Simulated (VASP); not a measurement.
# LiF (Fm-3m) in VASP: notebook, part 2 of 2

VASP 6.6.1.

## Step 4: Relaxation of cell and atoms, r2SCAN, target pressure 7 GPa, at which the enthalpy is minimised

The input, POSCAR:

```
LiF
1.0
    0.0000000000      1.9948989856      1.9948989856
    1.9948989856      0.0000000000      1.9948989856
    1.9948989856      1.9948989856      0.0000000000
Li F
1 1
Direct
    0.0000000000      0.0000000000      0.0000000000
    0.5000000000      0.5000000000      0.5000000000
```

The input, INCAR.step1:

```
PREC = Accurate
ENCUT = 600
ISMEAR = 0
SIGMA = 0.01
LREAL = False
LASPH = True
NELM = 60
GGA = PE
ALGO = Normal
EDIFF = 1E-4
LWAVE = True
LCHARG = False
```

The input, INCAR.step2:

```
PREC = Accurate
ENCUT = 600
EDIFF = 1E-6
ISMEAR = 0
SIGMA = 0.01
LREAL = False
LASPH = True
NELM = 60
ALGO = Normal
ISIF = 3
LWAVE = False
LCHARG = False
METAGGA = R2SCAN
LMIXTAU = True
IBRION = 2
NSW = 100
EDIFFG = -0.002
PSTRESS = 70.0
ISTART = 1
```

The input, KPOINTS:

```
regular mesh
0
Gamma
  10 10 10
```

Potentials or basis: VASP PAW PBE potentials, release 64 (Li_sv, F).

On the command line:

```console
$ cat potpaw_PBE.64/Li_sv/POTCAR potpaw_PBE.64/F/POTCAR > POTCAR
$ cp INCAR.step1 INCAR
$ mpirun -np 1 vasp_std > vasp.out
$ cp INCAR.step2 INCAR
$ mpirun -np 1 vasp_std > vasp.out
```

OUTCAR:

```text
PREC = Accurate
   ENCUT = 600
   EDIFF = 1E-6
   ISMEAR = 0
   LREAL = False
   LASPH = True
   NELM = 60
   ISIF = 3
   METAGGA = R2SCAN
   IBRION = 2
   NSW = 100
   EDIFFG = -0.002
   PSTRESS = 70.0
   ISTART = 1

 ion  position               nearest neighbor table
   1  0.000  0.000  0.000-   2 1.99   2 1.99   2 1.99   2 1.99   2 1.99   2 1.99
   2  0.500  0.500  0.500-   1 1.99   1 1.99   1 1.99   1 1.99   1 1.99   1 1.99

  LATTYP: Found a face centered cubic cell.
 ALAT       =     3.9897979712

  Lattice vectors:

 A1 = (   0.0000000000,   1.9948989856,   1.9948989856)
 A2 = (   1.9948989856,   0.0000000000,   1.9948989856)
 A3 = (   1.9948989856,   1.9948989856,   0.0000000000)

Analysis of symmetry for initial positions (statically):
=====================================================================
 Subroutine PRICEL returns:
 Original cell was already a primitive cell.

 Routine SETGRP: Setting up the symmetry group for a
 face centered cubic supercell.

 Subroutine GETGRP returns: Found 48 space group operations
 (whereof 48 operations were pure point group operations)
 out of a pool of 48 trial point group operations.

The static configuration has the point symmetry O_h .

Analysis of symmetry for dynamics (positions and initial velocities):
=====================================================================
 Subroutine PRICEL returns:
 Original cell was already a primitive cell.

 Routine SETGRP: Setting up the symmetry group for a
 face centered cubic supercell.

 Subroutine GETGRP returns: Found 48 space group operations
 (whereof 48 operations were pure point group operations)
 out of a pool of 48 trial point group operations.

The dynamic configuration has the point symmetry O_h .

 Subroutine INISYM returns: Found 48 space group operations
 (whereof 48 operations are pure point group operations),
 and found     1 'primitive' translations

----------------------------------------------------------------------------------------

                                     Primitive cell

  volume of cell :      15.8779

  direct lattice vectors                    reciprocal lattice vectors
     0.000000000  1.994898986  1.994898986    -0.250639257  0.250639257  0.250639257
     1.994898986  0.000000000  1.994898986     0.250639257 -0.250639257  0.250639257
     1.994898986  1.994898986  0.000000000     0.250639257  0.250639257 -0.250639257

  length of vectors
     2.821213201  2.821213201  2.821213201     0.434119928  0.434119928  0.434119928

  position of ions in fractional coordinates (direct lattice)
     0.000000000  0.000000000  0.000000000
     0.500000000  0.500000000  0.500000000

  ion indices of the primitive-cell ions
   primitive index   ion index
                 1           1
                 2           2

----------------------------------------------------------------------------------------

 KPOINTS: regular mesh

Automatic generation of k-mesh.
 Grid dimensions read from file:
 generate k-points for:   10   10   10

 Generating k-lattice:

[... 45 lines left out ...]
   total plane-waves  NPLWV =  13824
   dimension x,y,z NGX =    24 NGY =   24 NGZ =   24
   dimension x,y,z NGXF=    48 NGYF=   48 NGZF=   48
   ions per type =               1   1
   NGX,Y,Z   is equivalent  to a cutoff of  14.14, 14.14, 14.14 a.u.
   NGXF,Y,Z  is equivalent  to a cutoff of  28.29, 28.29, 28.29 a.u.
 SYSTEM =  unknown system
   PREC   = accura    normal or accurate (medium, high low for compatibility)
   ISTART =      1    job   : 0-new  1-cont  2-samecut
   ICHARG =      0    charge: 1-file 2-atom 10-const
   ISPIN  =      1    spin polarized calculation?
   LNONCOLLINEAR =      F non collinear calculations
   LSORBIT =      F    spin-orbit coupling
   LASPH  =      T    aspherical Exc in radial PAW
   ENCUT  =  600.0 eV  44.10 Ry    6.64 a.u.   5.63  5.63  5.63*2*pi/ulx,y,z
   NELM   =     60;   NELMIN=  2; NELMDL=  0     # of ELM steps
   EDIFF  = 0.1E-05   stopping-criterion for ELM
   LREAL  =      F    real-space projection
   EDIFFG = -.2E-02   stopping-criterion for IOM
   NSW    =    100    number of steps for IOM
   IBRION =      2    ionic relax: 0-MD 1-quasi-New 2-CG
   NFREE  =      1    steps in history (QN), initial steepest desc. (CG)
   ISIF   =      3    stress and relaxation
   ISYM   =      2    0-nonsym 1-usesym 2-fastsym
   POTIM  = 0.5000    time-step for ionic-motion
   TEBEG  =    0.0;   TEEND  =   0.0 temperature during run
   PSTRESS=   70.0 pullay stress
   NELECT =      10.0000    total number of electrons
   NUPDOWN=      -1.0000    fix difference up-down
   EMIN   =  10.00;   EMAX   =-10.00  energy-range for DOS
   EFERMI =   0.00;   METHOD = LEGACY
   ISMEAR =     0;   SIGMA  =   0.01  broadening in eV -4-tet -1-fermi 0-gaus
   EFERMI_NEDOS =   21; number of points for ismear=-14 and -15
   IALGO  =     38    algorithm
   IMIX   =      4    mixing-type and parameters
     AMIX     =   0.40;   BMIX     =  1.00
     AMIX_MAG =   1.60;   BMIX_MAG =  1.00
  volume/ion in A,a.u.               =       7.94        53.57
  Fermi-wavevector in a.u.,A,eV,Ry     =   1.403279  2.651812 26.792470  1.969191
  Thomas-Fermi vector in A             =   2.525956
   LORBIT       =      0    0 simple, 1 ext, 2 COOP (PROOUT), +10 PAW based schemes
   METAGGA = R2SCAN    functional components
   LHFCALC =     F    Hartree Fock is set to
   AEXX    =    0.0000 exact exchange contribution
   IVDW    =     0    specifies the selected vdW correction
   LEPSILON=     F    determine dielectric tensor
   LRPA    =     F    only Hartree local field effects (RPA)
 conjugate gradient relaxation of ions
 non-spin polarized calculation
 Gauss-broadening in eV      SIGMA  =   0.01
  energy-cutoff  :      600.00
  volume of cell :       15.88
 maximum number of plane-waves:       544
   NGX = 11   NGY = 11   NGZ = 11

--------------------------------------- Ionic step        1  -------------------------------------------

 number of electron       9.9999997 magnetization

 Free energy of the ion-electron system (eV)
  ---------------------------------------------------
  ext. energy  EPLUGINS =         0.00000000
  ---------------------------------------------------
  free energy    TOTEN  =       -11.90790280 eV

  energy without entropy =      -11.90790280  energy(sigma->0) =      -11.90790280

------------------------ aborting loop because EDIFF is reached ----------------------------------------

  FORCE on cell =-STRESS in cart. coord.  units (eV):
  Direction    XX          YY          ZZ          XY          YZ          ZX
  --------------------------------------------------------------------------------------
  -------------------------------------------------------------------------------------
  Total       -0.1024149     -0.1024149     -0.1024149     -0.0000000      0.0000000      0.0000000
  in kB      -10.3342966    -10.3342966    -10.3342966     -0.0000000      0.0000000      0.0000000
  external PRESSURE =     -80.3342966 kB  Pullay stress =      70.0000000 kB
[... 63 lines left out ...]
--------------------------------------- Ionic step        3  -------------------------------------------

 number of electron      10.0000006 magnetization

 Free energy of the ion-electron system (eV)
  ---------------------------------------------------
  ext. energy  EPLUGINS =         0.00000000
  ---------------------------------------------------
  free energy    TOTEN  =       -11.88589002 eV

  energy without entropy =      -11.88589002  energy(sigma->0) =      -11.88589002

 E-fermi :  -0.8487     XC(G=0): -11.1611

 val. band max:       -0.9087512347   @ k =   0.0000   0.0000   0.0000
 cond. band min:      10.5349869907   @ k =   0.0000   0.0000   0.0000
 fundamental gap:     11.4437382254
 Fermi energy:        -0.8487047371

 k-point     1 :       0.0000    0.0000    0.0000
  band No.  band energies     occupation
      1     -42.7670      2.00000
      2     -22.3333      2.00000
      3      -0.9088      2.00000
      4      -0.9088      2.00000
      5      -0.9088      2.00000
      6      10.5350      0.00000
      7      25.7456      0.00000
      8      25.7456      0.00000
      9      25.7456      0.00000
[... 265 lines left out ...]
 k-point    24 :       0.4000    0.3000    0.0000
  band No.  band energies     occupation
      1     -42.6721      2.00000
      2     -21.7070      2.00000
      3      -3.5872      2.00000
      4      -1.9488      2.00000
      5      -1.8203      2.00000
      6      14.5550      0.00000
      7      17.7038      0.00000
      8      20.6269      0.00000
      9      22.2781      0.00000

 [... further k-points ...]

------------------------ aborting loop because EDIFF is reached ----------------------------------------

  FORCE on cell =-STRESS in cart. coord.  units (eV):
  Direction    XX          YY          ZZ          XY          YZ          ZX
  --------------------------------------------------------------------------------------
  -------------------------------------------------------------------------------------
  Total        0.6334073      0.6334073      0.6334073      0.0000000     -0.0000000      0.0000000
  in kB       69.6187264     69.6187264     69.6187264      0.0000000     -0.0000000      0.0000000
  external PRESSURE =      -0.3812736 kB  Pullay stress =      70.0000000 kB
[... 21 lines left out ...]
  energy  without entropy=      -11.8858900154  energy(sigma->0) =      -11.88589002

  enthalpy is  TOTEN    =       -11.2490138419 eV   P V=        0.6368761736

 reached required accuracy - stopping structural energy minimisation
```

OSZICAR.step1:

```text
N       E                     dE             d eps       ncg     rms          rms(c)
DAV:   1     0.373193396928E+02    0.37319E+02   -0.62891E+03   878   0.125E+03
DAV:   2    -0.896732416599E+01   -0.46287E+02   -0.45283E+02   953   0.222E+02
DAV:   3    -0.101264323813E+02   -0.11591E+01   -0.11563E+01  1095   0.346E+01
DAV:   4    -0.101395450748E+02   -0.13113E-01   -0.13098E-01  1150   0.363E+00
DAV:   5    -0.101395951177E+02   -0.50043E-04   -0.50043E-04  1089   0.160E-01    0.454E+00
DAV:   6    -0.962012644161E+01    0.51947E+00   -0.27481E+00   863   0.131E+01    0.139E+00
DAV:   7    -0.962402191408E+01   -0.38955E-02   -0.20128E-02  1165   0.161E+00    0.855E-01
DAV:   8    -0.963053596612E+01   -0.65141E-02   -0.16020E-02  1172   0.170E+00    0.100E-01
DAV:   9    -0.963061540429E+01   -0.79438E-04   -0.79558E-04   925   0.318E-01
   1 F= -.96306154E+01 E0= -.96306154E+01  d E =0.000000E+00
```

It took 58 s on 1 thread of Intel Xeon 6975P-C, shared host; peak memory 0.14 GiB.

What came out:

- Free energy: -11.8859 eV
- Relaxed volume: 7.29 Å³/atom
- Relaxed cell: a = 2.742 Å, b = 2.742 Å, c = 2.742 Å, α = 60.00°, β = 60.00°, γ = 60.00°
- Space group after relaxing (to 0.1 Å): Fm-3m (No. 225)
- Energy change on relaxing (the run minimises the enthalpy): +11.0 meV/atom
- Ionic steps: 3
- Pressure after relaxing: 7.0 GPa
- Band gap on the k mesh: 11.44 eV

Step by step:
```
step  energy change (eV)  largest force (eV/Å)  pressure (GPa)  volume (Å³)
   1              0.0000                0.0000           -1.03        15.88
   2              0.0081                0.0000            4.11        14.98
   3              0.0220                0.0000            6.96        14.58
```

Final structure:
```yaml
crystal:
  lattice:
    - [0.00000, 1.93886, 1.93886]
    - [1.93886, 0.00000, 1.93886]
    - [1.93886, 1.93886, 0.00000]
  atoms:
    - { symbol: Li, position: [0.00000, 0.00000, 0.00000] }
    - { symbol: F, position: [0.50000, 0.50000, 0.50000] }
```

Levels at points of the mesh, in eV from the valence-band top:
```tsv
k point	band 1	band 2	band 3	band 4	band 5	band 6	band 7	band 8	band 9
(0.00, 0.00, 0.00)	-41.86	-21.42	0.00	0.00	0.00	11.44	26.65	26.65	26.65
(0.50, 0.00, 0.00)	-41.76	-20.93	-2.85	-0.29	-0.29	12.50	19.62	21.40	21.40
(0.50, 0.50, 0.00)	-41.74	-20.58	-3.53	-1.19	-1.19	17.25	18.02	20.66	23.41
```

Caveat: the cutoff is under 1.25 times the usual one of these potentials, so pressure, stress and relaxed cells hold a basis-set (Pulay) error; the cell is relaxed towards a set pressure, so the run minimises the enthalpy, not the energy; the PAW data sets were made with another functional, which shifts forces and pressure a little. A k mesh can miss the band edges.

## Step 5: Summary

| cell | gap on the mesh (eV) | pressure (GPa) |
| --- | --- | --- |
| relaxed to 2 GPa | 10.91 | 2.0 |
| relaxed to 4 GPa | 11.14 | 4.0 |
| relaxed to 7 GPa | 11.44 | 7.0 |

Alike in all rows: task relaxation of cell and atoms; level r2SCAN; potentials or basis VASP PAW PBE potentials, release 64 (Li_sv, F); no spin polarisation; k mesh 10 × 10 × 10; cutoff (eV) 600; smearing gaussian 0.01 eV.

Caveats: the cutoff is under 1.25 times the usual one of these potentials, so pressure, stress and relaxed cells hold a basis-set (Pulay) error; the cell is relaxed towards a set pressure, so the run minimises the enthalpy, not the energy; the PAW data sets were made with another functional, which shifts forces and pressure a little.

Total energies depend on the potentials used, so only differences within one code and one set of settings carry meaning.
